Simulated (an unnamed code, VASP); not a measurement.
Two plane-wave programs on Co

```
CELL_PARAMETERS angstrom
2.50657 0.00000 0.00000
0.00000 2.50657 0.00000
0.00000 0.00000 3.54303
ATOMIC_POSITIONS crystal
Co 0.00000 0.00000 0.00000
Co 0.50000 0.50000 0.50000
```

Alike in both runs: task single point; functional PBE; k mesh 14 × 14 × 10; occupations fermi-dirac, width 0.05 eV; collinear spin.

|  | VASP | unnamed code |
| --- | --- | --- |
| version | VASP 6.6.1 | unnamed code |
| potentials or method | VASP PAW PBE potentials, release 64 (Co) | plane waves (420 eV) with PAW, scalar-relativistic |
| plane-wave cutoff (eV) | 600 | 420 |
| valence electrons in the cell | 18 | 34 |

The unnamed code gave:

- pressure (GPa): -3.7
- traceless stress, the component that is largest in VASP (GPa): -0.16
- net moment per atom (μB): 1.68
- size of the moment on the site where the two differ most (μB): 1.75

Problem. What did VASP give for the same quantities?

Solution. Pressure (GPa): -4.5; traceless stress, the component that is largest in VASP (GPa): -0.13; net moment per atom (μB): 1.67; size of the moment on the site where the two differ most (μB): 1.69.

Site moments also hang on the region over which each program counts them. The functional is the same, so the differences come from potentials, cutoffs and numerics. VASP's potentials hold 18 valence electrons a cell and the unnamed code's 34, so a difference there can come from the potentials and not from the codes.

How long it took:

- unnamed code: 33 s of wall time on 1 thread of an Intel Xeon Platinum 8259CL (Skylake/Cascade Lake), started by `dft run input.yaml --threads 1 --pin off --max-ram 3584MiB --backend cpu --events-out ev --progress --plain --runs-dir out`.

Each time is that of a single run on a host shared with other jobs, which can slow it. A time includes anything else that the run computed. The unnamed code was a development build. These times show the scale of the cost.
